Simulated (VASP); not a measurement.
# Fe (P6/mmm) in VASP: single point with r2SCAN

Aim: the single point of Fe with r2SCAN.

All numbers are computed with VASP 6.6.1; they aren't measurements. Logs are shortened: lines on timing, memory, paths and dates and some standing lists are left out, and cuts for length are marked.

## (1) The cell of the first run

It takes space group P6/mmm (No. 191, hexagonal). Conventional cell: a = 3.816 Å, b = 3.816 Å, c = 2.396 Å, α = 90.00°, β = 90.00°, γ = 120.00°. Fe (site symmetry 6/mmm) has 14 Fe at 2.40 to 2.51 Å within 3.2 Å. Within 2.9 Å of Fe (site symmetry -6m2) lie 11 Fe at 2.20 to 2.51 Å.

## (2) Single point, r2SCAN

File POSCAR:

```
Fe
1.0
    3.8155326227      0.0000000000      0.0000000000
   -1.9077663113      3.3043481802      0.0000000000
    0.0000000000      0.0000000000      2.3964231065
Fe
3
Direct
    1.0000000000      1.0000000000      0.0000000000
    0.3333333333      0.6666666667      0.5000000000
    0.6666666667      0.3333333333      0.5000000000
```

File INCAR.step1:

```
PREC = Accurate ; ENCUT = 520
ISMEAR = -1 ; SIGMA = 0.1
LREAL = F ; LASPH = T
NELM = 60 ; NBANDS = 19
GGA = PE ; ALGO = Normal
EDIFF = 1E-4 ; LWAVE = T
LCHARG = F
```

File INCAR.step2:

```
PREC = Accurate ; ENCUT = 520
EDIFF = 1E-6 ; ISMEAR = -1
SIGMA = 0.1 ; LREAL = F
LASPH = T ; NELM = 60
ALGO = Normal ; ISIF = 2
LWAVE = F ; LCHARG = F
METAGGA = R2SCAN ; LMIXTAU = T
NBANDS = 19 ; ISTART = 1
```

File KPOINTS:

```
Automatic mesh
0
Gamma
  13 13 17
```

Potentials or basis: VASP PAW PBE potentials, release 64 (Fe).

Started as:

```bash
$ cat potpaw_PBE.64/Fe/POTCAR > POTCAR
$ cp INCAR.step1 INCAR
$ mpirun -np 1 vasp_std > vasp.out
$ cp INCAR.step2 INCAR
$ mpirun -np 1 vasp_std > vasp.out
```

OUTCAR:

```text
PREC = Accurate
   ENCUT = 520
   EDIFF = 1E-6
   ISMEAR = -1
   LREAL = F
   LASPH = T
   NELM = 60
   ISIF = 2
   METAGGA = R2SCAN
   ISTART = 1

 ion  position               nearest neighbor table
   1  0.000  0.000  0.000-   2 2.51   3 2.51   2 2.51   3 2.51   2 2.51   2 2.51   3 2.51   3 2.51
                             3 2.51   3 2.51   2 2.51   2 2.51
   2  0.333  0.667  0.500-   3 2.20   3 2.20   3 2.20   1 2.51   1 2.51   1 2.51   1 2.51   1 2.51
                             1 2.51
   3  0.667  0.333  0.500-   2 2.20   2 2.20   2 2.20   1 2.51   1 2.51   1 2.51   1 2.51   1 2.51
                             1 2.51

  LATTYP: Found a hexagonal cell.
 ALAT       =     3.8155326227
 C/A-ratio  =     0.6280704016

  Lattice vectors:

 A1 = (   3.8155326227,   0.0000000000,   0.0000000000)
 A2 = (  -1.9077663113,   3.3043481802,   0.0000000000)
 A3 = (   0.0000000000,   0.0000000000,   2.3964231065)

Analysis of symmetry for initial positions (statically):
=====================================================================
 Subroutine PRICEL returns:
 Original cell was already a primitive cell.

 Routine SETGRP: Setting up the symmetry group for a
 hexagonal supercell.

 Subroutine GETGRP returns: Found 24 space group operations
 (whereof 24 operations were pure point group operations)
 out of a pool of 24 trial point group operations.

The static configuration has the point symmetry D_6h.

Analysis of symmetry for dynamics (positions and initial velocities):
=====================================================================
 Subroutine PRICEL returns:
 Original cell was already a primitive cell.

 Routine SETGRP: Setting up the symmetry group for a
 hexagonal supercell.

 Subroutine GETGRP returns: Found 24 space group operations
 (whereof 24 operations were pure point group operations)
 out of a pool of 24 trial point group operations.

The dynamic configuration has the point symmetry D_6h.

 Subroutine INISYM returns: Found 24 space group operations
 (whereof 24 operations are pure point group operations),
 and found     1 'primitive' translations

----------------------------------------------------------------------------------------

                                     Primitive cell

  volume of cell :      30.2137

  direct lattice vectors                    reciprocal lattice vectors
     3.815532623  0.000000000  0.000000000     0.262086607  0.151315773  0.000000000
    -1.907766311  3.304348180  0.000000000     0.000000000  0.302631547  0.000000000
[... 82 lines left out ...]
   LNONCOLLINEAR =      F non collinear calculations
   LSORBIT =      F    spin-orbit coupling
   LASPH  =      T    aspherical Exc in radial PAW
   ENCUT  =  520.0 eV  38.22 Ry    6.18 a.u.   7.09  7.09  4.46*2*pi/ulx,y,z
   NELM   =     60;   NELMIN=  2; NELMDL=  0     # of ELM steps
   EDIFF  = 0.1E-05   stopping-criterion for ELM
   LREAL  =      F    real-space projection
   EDIFFG = 0.1E-04   stopping-criterion for IOM
   NSW    =      0    number of steps for IOM
   IBRION =     -1    ionic relax: 0-MD 1-quasi-New 2-CG
   NFREE  =      0    steps in history (QN), initial steepest desc. (CG)
   ISIF   =      2    stress and relaxation
   ISYM   =      2    0-nonsym 1-usesym 2-fastsym
   POTIM  = 0.5000    time-step for ionic-motion
   TEBEG  =    0.0;   TEEND  =   0.0 temperature during run
   PSTRESS=    0.0 pullay stress
   NELECT =      24.0000    total number of electrons
   NUPDOWN=      -1.0000    fix difference up-down
   EMIN   =  10.00;   EMAX   =-10.00  energy-range for DOS
   EFERMI =   0.00;   METHOD = LEGACY
   ISMEAR =    -1;   SIGMA  =   0.10  broadening in eV -4-tet -1-fermi 0-gaus
   EFERMI_NEDOS =   21; number of points for ismear=-14 and -15
   IALGO  =     38    algorithm
   IMIX   =      4    mixing-type and parameters
     AMIX     =   0.40;   BMIX     =  1.00
     AMIX_MAG =   1.60;   BMIX_MAG =  1.00
  volume/ion in A,a.u.               =      10.07        67.96
  Fermi-wavevector in a.u.,A,eV,Ry     =   1.516156  2.865119 31.276088  2.298728
  Thomas-Fermi vector in A             =   2.625583
   LORBIT       =      0    0 simple, 1 ext, 2 COOP (PROOUT), +10 PAW based schemes
   METAGGA = R2SCAN    functional components
   LHFCALC =     F    Hartree Fock is set to
   AEXX    =    0.0000 exact exchange contribution
   IVDW    =     0    specifies the selected vdW correction
   LEPSILON=     F    determine dielectric tensor
   LRPA    =     F    only Hartree local field effects (RPA)
 non-spin polarized calculation
  energy-cutoff  :      520.00
  volume of cell :       30.21
 maximum number of plane-waves:       832
   NGX = 15   NGY = 15   NGZ =  9

 number of electron      24.0000013 magnetization

 Free energy of the ion-electron system (eV)
  ---------------------------------------------------
  ext. energy  EPLUGINS =         0.00000000
  ---------------------------------------------------
  free energy    TOTEN  =       -40.64212935 eV

  energy without entropy =      -40.47879805  energy(sigma->0) =      -40.56046370

 E-fermi :   7.0482     XC(G=0): -15.0990

 val. band max:        7.0451569423   @ k =   0.1538   0.0000   0.1765
 cond. band min:       7.0504968246   @ k =   0.3846   0.2308   0.2353
 fundamental gap:      0.0053398823
 Fermi energy:         7.0482421268

 k-point     1 :       0.0000    0.0000    0.0000
  band No.  band energies     occupation
      1      -2.5565      2.00000
      2       2.2274      2.00000
      3       3.9064      2.00000
      4       3.9064      2.00000
      5       3.9584      2.00000
      6       3.9585      2.00000
[... 505 lines left out ...]
      6       4.5764      2.00000
[... 11 lines left out ...]
     18      12.9111      0.00000
     19      16.6478      0.00000

 [... further k-points ...]
[... 5 lines left out ...]
  --------------------------------------------------------------------------------------
  -------------------------------------------------------------------------------------
  Total        0.0934786      0.0934786      0.0698899      0.0000000     -0.0000000      0.0000000
  in kB        4.9569942      4.9569942      3.7061314      0.0000000     -0.0000000      0.0000000
  external PRESSURE =       4.5400399 kB  Pullay stress =       0.0000000 kB

 VOLUME and BASIS-vectors are now :
 -----------------------------------------------------------------------------
  energy-cutoff  :      520.00
  volume of cell :       30.21
      direct lattice vectors                 reciprocal lattice vectors
     3.815532623  0.000000000  0.000000000     0.262086607  0.151315773  0.000000000
    -1.907766311  3.304348180  0.000000000     0.000000000  0.302631547  0.000000000
     0.000000000  0.000000000  2.396423106     0.000000000  0.000000000  0.417288582

 POSITION                                       TOTAL-FORCE (eV/Angst)
 -----------------------------------------------------------------------------------
      0.00000      0.00000      0.00000         0.000000     -0.000000      0.000000
     -0.00000      2.20290      1.19821        -0.000000      0.000000      0.000000
      1.90777      1.10145      1.19821         0.000000      0.000000      0.000000
 -----------------------------------------------------------------------------------
    total drift:                                0.000000      0.000000     -0.000000

  FREE ENERGIE OF THE ION-ELECTRON SYSTEM (eV)
  ---------------------------------------------------
  free  energy   TOTEN  =       -40.6421293456 eV

  energy  without entropy=      -40.4787980504  energy(sigma->0) =      -40.56046370
```

OUTCAR.step1:

```text
PREC = Accurate
   ENCUT = 520
   ISMEAR = -1
   LREAL = F
   LASPH = T
[... 755 lines left out ...]
      0.00000      0.00000      0.00000        -0.000000     -0.000000      0.000000
     -0.00000      2.20290      1.19821         0.000000     -0.000000     -0.000000
      1.90777      1.10145      1.19821        -0.000000      0.000000      0.000000
 -----------------------------------------------------------------------------------
    total drift:                                0.000000      0.000000     -0.000000

  FREE ENERGIE OF THE ION-ELECTRON SYSTEM (eV)
  ---------------------------------------------------
  free  energy   TOTEN  =       -24.0156119851 eV

  energy  without entropy=      -23.8432525337  energy(sigma->0) =      -23.92943226
```

OSZICAR.step1:

```text
N       E                     dE             d eps       ncg     rms          rms(c)
DAV:   1     0.157413340242E+03    0.15741E+03   -0.11046E+04  7390   0.170E+03
DAV:   2    -0.208611316444E+02   -0.17827E+03   -0.16963E+03  7209   0.320E+02
DAV:   3    -0.283545362742E+02   -0.74934E+01   -0.69022E+01  7524   0.940E+01
DAV:   4    -0.284489174931E+02   -0.94381E-01   -0.93882E-01  7785   0.110E+01
DAV:   5    -0.284497907569E+02   -0.87326E-03   -0.87320E-03  7854   0.909E-01    0.214E+01
DAV:   6    -0.263858621688E+02    0.20639E+01   -0.39590E+01  7572   0.954E+01    0.224E+01
DAV:   7    -0.324085947204E+02   -0.60227E+01   -0.60985E+01  8830   0.151E+02    0.413E+01
DAV:   8    -0.240906585013E+02    0.83179E+01   -0.45752E+01  9168   0.635E+01    0.350E+00
DAV:   9    -0.240506265936E+02    0.40032E-01   -0.56913E-01  7539   0.958E+00    0.196E+00
DAV:  10    -0.240192721254E+02    0.31354E-01   -0.61551E-02  8170   0.365E+00    0.106E+00
DAV:  11    -0.240156439510E+02    0.36282E-02   -0.60332E-03  9057   0.896E-01    0.357E-01
DAV:  12    -0.240156119851E+02    0.31966E-04   -0.62927E-04  7377   0.410E-01
   1 F= -.24015612E+02 E0= -.23929432E+02  d E =-.172359E+00
```

Wall time 3.9 min (1 thread of AMD EPYC 9R45 (Zen 5), shared host); peak memory 0.18 GiB.

What came out:

```
Free energy            : -40.6421 eV
Pressure               : 0.5 GPa
Band gap on the k mesh : zero (band 12 reaches 7.77 eV, above the bottom of band 13 at 6.22 eV)
```

Caveat: the PAW data sets were made with another functional, which shifts forces and pressure a little; the run has no spin polarisation.
